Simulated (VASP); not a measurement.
# GaCuSe2 (I-42d) in VASP: single point with PBE

Aim: the single point of GaCuSe2 with PBE.

Program: VASP 6.6.1. These are calculated values, not measurements. Logs are shortened: lines on timing, memory, paths and dates and some standing lists are left out, and cuts for length are marked.

### 1 The cell of the first run

It takes space group I-42d (No. 122, tetragonal). The conventional cell has a = 5.619 Å, b = 5.619 Å, c = 11.026 Å, α = 90.00°, β = 90.00°, γ = 90.00°. Ga (site symmetry -4) has 4 Se at 2.42 Å within 3.2 Å. Within 3.2 Å of Cu (site symmetry -4) lie 4 Se at 2.42 Å. Se (site symmetry 2) has 2 Ga at 2.42 Å and 2 Cu at 2.42 Å within 3.2 Å.

### 2 Single point, PBE

Input file INCAR:

```
SYSTEM = GaCuSe2
  ALGO = Normal
  EDIFF = 1E-6
  ENCUT = 600
  GGA = PE
  GGA_COMPAT = .False.
  ISIF = 2
  ISMEAR = 0
  LASPH = .True.
  LCHARG = .True.
  LELF = .True.
  LREAL = .False.
  LVHAR = .True.
  LWAVE = .False.
  NBANDS = 46
  NELM = 120
  PREC = Accurate
  SIGMA = 0.1
```

Input file KPOINTS:

```
k-points
0
Gamma
  4 4 4
  0 0 0
```

Input file POSCAR:

```
GaCuSe2
1.0
   -2.8095500000      2.8095500000      5.5130000000
    2.8095500000     -2.8095500000      5.5130000000
    2.8095500000      2.8095500000     -5.5130000000
Ga Cu Se
2 2 4
Direct
    0.5000000000      0.5000000000      0.0000000000
    0.2500000000      0.7500000000      0.5000000000
    0.0000000000      0.0000000000      0.0000000000
    0.7500000000      0.2500000000      0.5000000000
    0.3750000000      0.3756200000      0.5006200000
    0.6243800000      0.1250000000      0.9993800000
    0.8750000000      0.8743800000      0.4993800000
    0.1256200000      0.6250000000      0.0006200000
```

Potentials or basis: VASP PAW PBE potentials, release 64 (Ga_d, Cu, Se).

On the command line:

```bash
cat potpaw_PBE.64/Ga_d/POTCAR potpaw_PBE.64/Cu/POTCAR potpaw_PBE.64/Se/POTCAR > POTCAR
mpirun -np 1 vasp_std > vasp.out
```

OUTCAR:

```text
SYSTEM = GaCuSe2
   EDIFF = 1E-6
   ENCUT = 600
   GGA = PE
   ISIF = 2
   ISMEAR = 0
   LASPH = .True.
   LREAL = .False.
   NELM = 120
   PREC = Accurate

 ion  position               nearest neighbor table
   1  0.500  0.500  0.000-   7 2.42   8 2.42   5 2.42   6 2.42
   2  0.250  0.750  0.500-   5 2.42   6 2.42   8 2.42   7 2.42
   3  0.000  0.000  0.000-   6 2.42   8 2.42   7 2.42   5 2.42
   4  0.750  0.250  0.500-   5 2.42   7 2.42   6 2.42   8 2.42
   5  0.375  0.376  0.501-   2 2.42   1 2.42   4 2.42   3 2.42
   6  0.624  0.125  0.999-   2 2.42   1 2.42   4 2.42   3 2.42
   7  0.875  0.874  0.499-   1 2.42   2 2.42   3 2.42   4 2.42
   8  0.126  0.625  0.001-   1 2.42   2 2.42   3 2.42   4 2.42

  LATTYP: Found a body centered tetragonal cell.
 ALAT       =     5.6191000000
 C/A-ratio  =     1.9622359453

  Lattice vectors:

 A1 = (  -2.8095500000,   2.8095500000,   5.5130000000)
 A2 = (   2.8095500000,  -2.8095500000,   5.5130000000)
 A3 = (   2.8095500000,   2.8095500000,  -5.5130000000)

Analysis of symmetry for initial positions (statically):
=====================================================================
 Subroutine PRICEL returns:
 Original cell was already a primitive cell.

 Routine SETGRP: Setting up the symmetry group for a
 body centered tetragonal supercell.

 Subroutine GETGRP returns: Found  8 space group operations
 (whereof  4 operations were pure point group operations)
 out of a pool of 16 trial point group operations.

The static configuration has the point symmetry S_4 .
 The point group associated with its full space group is D_2d.

Analysis of symmetry for dynamics (positions and initial velocities):
=====================================================================
 Subroutine PRICEL returns:
 Original cell was already a primitive cell.

 Routine SETGRP: Setting up the symmetry group for a
 body centered tetragonal supercell.

 Subroutine GETGRP returns: Found  8 space group operations
 (whereof  4 operations were pure point group operations)
 out of a pool of 16 trial point group operations.

The dynamic configuration has the point symmetry S_4 .
 The point group associated with its full space group is D_2d.

 Subroutine INISYM returns: Found  8 space group operations
 (whereof  4 operations are pure point group operations),
 and found     1 'primitive' translations

----------------------------------------------------------------------------------------

                                     Primitive cell

  volume of cell :     174.0690

  direct lattice vectors                    reciprocal lattice vectors
    -2.809550000  2.809550000  5.513000000     0.000000000  0.177964443  0.090694722
     2.809550000 -2.809550000  5.513000000     0.177964443  0.000000000  0.090694722
     2.809550000  2.809550000 -5.513000000     0.177964443  0.177964443  0.000000000

  length of vectors
     6.795609715  6.795609715  6.795609715     0.199742022  0.199742022  0.251679728

  position of ions in fractional coordinates (direct lattice)
     0.500000000  0.500000000  0.000000000
     0.250000000  0.750000000  0.500000000
     0.000000000  0.000000000  0.000000000
     0.750000000  0.250000000  0.500000000
     0.375000000  0.375620000  0.500620000
     0.624380000  0.125000000  0.999380000
     0.875000000  0.874380000  0.499380000
     0.125620000  0.625000000  0.000620000

  ion indices of the primitive-cell ions
   primitive index   ion index
                 1           1
                 2           2
                 3           3
                 4           4
                 5           5
                 6           6
                 7           7
                 8           8

----------------------------------------------------------------------------------------

 KPOINTS: k-points

Automatic generation of k-mesh.
 Grid dimensions read from file:
 generate k-points for:    4    4    4

 Generating k-lattice:

  Cartesian coordinates                     Fractional coordinates (reciprocal lattice)
     0.000000000  0.044491111  0.022673680     0.250000000  0.000000000  0.000000000
     0.044491111  0.000000000  0.022673680     0.000000000  0.250000000  0.000000000
     0.044491111  0.044491111  0.000000000     0.000000000  0.000000000  0.250000000

  Length of vectors
     0.049935506  0.049935506  0.062919932

  Shift w.r.t. Gamma in fractional coordinates (k-lattice)
     0.000000000  0.000000000  0.000000000

 Subroutine IBZKPT returns following result:
 ===========================================

 Found     13 irreducible k-points:

 Following reciprocal coordinates:
            Coordinates               Weight
  0.000000  0.000000  0.000000      1.000000
  0.250000  0.000000  0.000000      8.000000
  0.500000  0.000000  0.000000      4.000000
  0.250000  0.250000  0.000000      8.000000
  0.500000  0.250000  0.000000     16.000000
 -0.250000  0.250000  0.000000      4.000000
  0.500000  0.500000  0.000000      2.000000
  0.250000  0.250000  0.250000      2.000000
 -0.250000  0.250000  0.250000      4.000000
  0.500000  0.500000  0.250000      4.000000
 -0.250000  0.500000  0.250000      8.000000
 -0.250000 -0.250000  0.250000      2.000000
  0.500000  0.500000  0.500000      1.000000
   k-points           NKPTS =     13   k-points in BZ     NKDIM =     13   number of bands    NBANDS=     46
   number of dos      NEDOS =    301   number of ions     NIONS =      8
   total plane-waves  NPLWV = 157464
   dimension x,y,z NGX =    54 NGY =   54 NGZ =   54
   dimension x,y,z NGXF=   108 NGYF=  108 NGZF=  108
   ions per type =               2   2   4
   NGX,Y,Z   is equivalent  to a cutoff of  13.21, 13.21, 13.21 a.u.
   NGXF,Y,Z  is equivalent  to a cutoff of  26.42, 26.42, 26.42 a.u.
 SYSTEM =  GaCuSe2
   PREC   = accura    normal or accurate (medium, high low for compatibility)
   ISTART =      0    job   : 0-new  1-cont  2-samecut
   ICHARG =      2    charge: 1-file 2-atom 10-const
   ISPIN  =      1    spin polarized calculation?
   LNONCOLLINEAR =      F non collinear calculations
   LSORBIT =      F    spin-orbit coupling
   LASPH  =      T    aspherical Exc in radial PAW
   ENCUT  =  600.0 eV  44.10 Ry    6.64 a.u.  13.57 13.57 13.57*2*pi/ulx,y,z
   NELM   =    120;   NELMIN=  2; NELMDL= -5     # of ELM steps
   EDIFF  = 0.1E-05   stopping-criterion for ELM
   LREAL  =      F    real-space projection
   EDIFFG = 0.1E-04   stopping-criterion for IOM
   NSW    =      0    number of steps for IOM
   IBRION =     -1    ionic relax: 0-MD 1-quasi-New 2-CG
   NFREE  =      0    steps in history (QN), initial steepest desc. (CG)
   ISIF   =      2    stress and relaxation
   ISYM   =      2    0-nonsym 1-usesym 2-fastsym
   POTIM  = 0.5000    time-step for ionic-motion
   TEBEG  =    0.0;   TEEND  =   0.0 temperature during run
   PSTRESS=    0.0 pullay stress
   NELECT =      72.0000    total number of electrons
   NUPDOWN=      -1.0000    fix difference up-down
   EMIN   =  10.00;   EMAX   =-10.00  energy-range for DOS
   EFERMI =   0.00;   METHOD = LEGACY
   ISMEAR =     0;   SIGMA  =   0.10  broadening in eV -4-tet -1-fermi 0-gaus
   EFERMI_NEDOS =   21; number of points for ismear=-14 and -15
   IALGO  =     38    algorithm
   IMIX   =      4    mixing-type and parameters
     AMIX     =   0.40;   BMIX     =  1.00
     AMIX_MAG =   1.60;   BMIX_MAG =  1.00
  volume/ion in A,a.u.               =      21.76       146.83
  Fermi-wavevector in a.u.,A,eV,Ry     =   1.219772  2.305034 20.243327  1.487843
  Thomas-Fermi vector in A             =   2.355012
   LORBIT       =      0    0 simple, 1 ext, 2 COOP (PROOUT), +10 PAW based schemes
   GGA     = PE    functional components
   LHFCALC =     F    Hartree Fock is set to
   AEXX    =    0.0000 exact exchange contribution
   IVDW    =     0    specifies the selected vdW correction
   LEPSILON=     F    determine dielectric tensor
   LRPA    =     F    only Hartree local field effects (RPA)
 non-spin polarized calculation
 Gauss-broadening in eV      SIGMA  =   0.10
  energy-cutoff  :      600.00
  volume of cell :      174.07
 maximum number of plane-waves:      5844
   NGX = 27   NGY = 27   NGZ = 27

 number of electron      72.0000027 magnetization

 Free energy of the ion-electron system (eV)
  ---------------------------------------------------
  ext. energy  EPLUGINS =         0.00000000
  ---------------------------------------------------
  free energy    TOTEN  =       -31.02329029 eV

  energy without entropy =      -31.02292634  energy(sigma->0) =      -31.02310832

 E-fermi :   4.1623     XC(G=0):  -9.6337

 val. band max:        4.0361963168   @ k =   0.0000   0.0000   0.0000
 cond. band min:       4.2880604337   @ k =   0.0000   0.0000   0.0000
 fundamental gap:      0.2518641169
 Fermi energy:         4.1622779727

 k-point     1 :       0.0000    0.0000    0.0000
  band No.  band energies     occupation
      1     -11.5486      2.00000
      2     -11.5486      2.00000
      3     -11.5482      2.00000
      4     -11.3914      2.00000
      5     -11.3766      2.00000
      6     -11.3766      2.00000
[... 38 lines left out ...]
     45       8.8729      0.00000
     46       9.1239      0.00000

 k-point     2 :       0.2500    0.0000    0.0000
  band No.  band energies     occupation
      1     -11.5577      2.00000
      2     -11.5506      2.00000
      3     -11.5377      2.00000
      4     -11.4118      2.00000
      5     -11.3867      2.00000
      6     -11.3743      2.00000
[... 38 lines left out ...]
     45       9.2218      0.00000
     46       9.7103      0.00000

 k-point     3 :       0.5000    0.0000    0.0000
  band No.  band energies     occupation
      1     -11.5647      2.00000
      2     -11.5542      2.00000
      3     -11.5234      2.00000
      4     -11.4387      2.00000
      5     -11.3885      2.00000
      6     -11.3726      2.00000
[... 479 lines left out ...]
     45       9.3435      0.00000
     46       9.3435      0.00000

 k-point    13 :       0.5000    0.5000    0.5000
  band No.  band energies     occupation
      1     -11.5523      2.00000
      2     -11.5523      2.00000
      3     -11.4937      2.00000
      4     -11.4937      2.00000
      5     -11.3682      2.00000
      6     -11.3682      2.00000
[... 38 lines left out ...]
     45      10.7542      0.00000
     46      10.7656      0.00000

------------------------ aborting loop because EDIFF is reached ----------------------------------------

  FORCE on cell =-STRESS in cart. coord.  units (eV):
  Direction    XX          YY          ZZ          XY          YZ          ZX
  --------------------------------------------------------------------------------------
  -------------------------------------------------------------------------------------
  Total        3.2298983      3.2298983      3.3912798      0.0000000     -0.0000000      0.0000000
  in kB       29.7288369     29.7288369     31.2142346      0.0000000     -0.0000000      0.0000000
  external PRESSURE =      30.2239695 kB  Pullay stress =       0.0000000 kB

 VOLUME and BASIS-vectors are now :
 -----------------------------------------------------------------------------
  energy-cutoff  :      600.00
  volume of cell :      174.07
      direct lattice vectors                 reciprocal lattice vectors
    -2.809550000  2.809550000  5.513000000     0.000000000  0.177964443  0.090694722
     2.809550000 -2.809550000  5.513000000     0.177964443  0.000000000  0.090694722
     2.809550000  2.809550000 -5.513000000     0.177964443  0.177964443  0.000000000

 POSITION                                       TOTAL-FORCE (eV/Angst)
 -----------------------------------------------------------------------------------
      0.00000      0.00000      5.51300        -0.000000      0.000000      0.000000
      2.80955     -0.00000      2.75650        -0.000000      0.000000      0.000000
      0.00000      0.00000      0.00000        -0.000000      0.000000      0.000000
     -0.00000      2.80955      2.75650        -0.000000      0.000000     -0.000000
      1.40826      1.40478      1.37825        -0.372862      0.000000     -0.000000
      1.40477      4.21084     -1.37825        -0.000000      0.372862      0.000000
      1.40129      1.40477      6.89125         0.372862      0.000000      0.000000
      1.40478     -1.40129      4.13475        -0.000000     -0.372862     -0.000000
 -----------------------------------------------------------------------------------
    total drift:                               -0.000002     -0.000002     -0.000002

  FREE ENERGIE OF THE ION-ELECTRON SYSTEM (eV)
  ---------------------------------------------------
  free  energy   TOTEN  =       -31.0232902915 eV

  energy  without entropy=      -31.0229263434  energy(sigma->0) =      -31.02310832
```

Wall time 4.9 min (1 thread of Intel Xeon 8481C, shared host); peak memory 0.46 GiB.

Results:

```yaml
Free_energy: -31.0233 eV
Pressure: 3.0 GPa
Largest_force: 0.373 eV/Å
Band_gap_on_the_k_mesh: 0.25 eV
```

Forces in eV/Å, atoms in the order of the input:
```
Ga   0.000  0.000  0.000
Ga   0.000  0.000  0.000
Cu   0.000  0.000  0.000
Cu   0.000  0.000  0.000
Se  -0.373  0.000  0.000
Se   0.000  0.373  0.000
Se   0.373  0.000  0.000
Se   0.000 -0.373  0.000
```

Caveat: the cell stands under pressure; semilocal functionals underestimate gaps, and a narrow one can read as zero.
